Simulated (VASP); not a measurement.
## Si5PdW: single point with PBE

The system is Si5PdW.

```
CELL_PARAMETERS angstrom
0.00000 4.09007 4.09007
4.09007 0.00000 4.09007
4.09007 4.09007 0.00000
ATOMIC_POSITIONS crystal
Si 0.50000 0.50000 0.50000
Si 0.34907 0.34907 0.34907
Si 0.34907 0.34907 0.95280
Si 0.34907 0.95280 0.34907
Si 0.95280 0.34907 0.34907
Pd 0.00000 0.00000 0.00000
W 0.75000 0.75000 0.75000
```

The cell was generated, and may not be a known phase.

```yaml
Program: VASP 6.6.1
Task: single point
Functional: PBE
Potentials_or_basis: VASP PAW PBE potentials, release 64 (Si, Pd, W_sv)
Cutoff: 500 eV
k_mesh: 4 × 4 × 4
Occupations: gaussian, width 0.2 eV
Spin: no spin polarisation
```

* Pressure: 0.4 GPa
* Largest force: 0.081 eV/Å
* Band gap on the k mesh: zero (bands 22 and 23 overlap by 0.79 eV)

Forces in eV/Å, atoms in the order of the input:
```
Si   0.000  0.000  0.000
Si   0.047  0.047  0.047
Si  -0.047 -0.047  0.047
Si  -0.047  0.047 -0.047
Si   0.047 -0.047 -0.047
Pd   0.000  0.000  0.000
W    0.000  0.000  0.000
```

Levels at points of the mesh, in eV from the Fermi level:
```
           k point  band 18  band 19  band 20  band 21  band 22  band 23  band 24  band 25  band 26  band 27
(0.00, 0.00, 0.00)    -1.33    -0.75    -0.75     0.39     0.39     0.39     1.71     1.71     1.71     1.75
(0.50, 0.00, 0.00)    -0.79    -0.73    -0.73    -0.69    -0.40    -0.40     0.18     0.18     0.50     2.03
(0.50, 0.50, 0.00)    -1.59    -0.96    -0.58    -0.29    -0.29     0.03     0.90     0.90     1.32     1.92
```

Run time: 52 s on 1 thread of Intel Xeon 8481C, on a shared host, peak memory 0.26 GiB.

Caveat: spin-orbit coupling is left out, which moves the levels of the heavy elements.
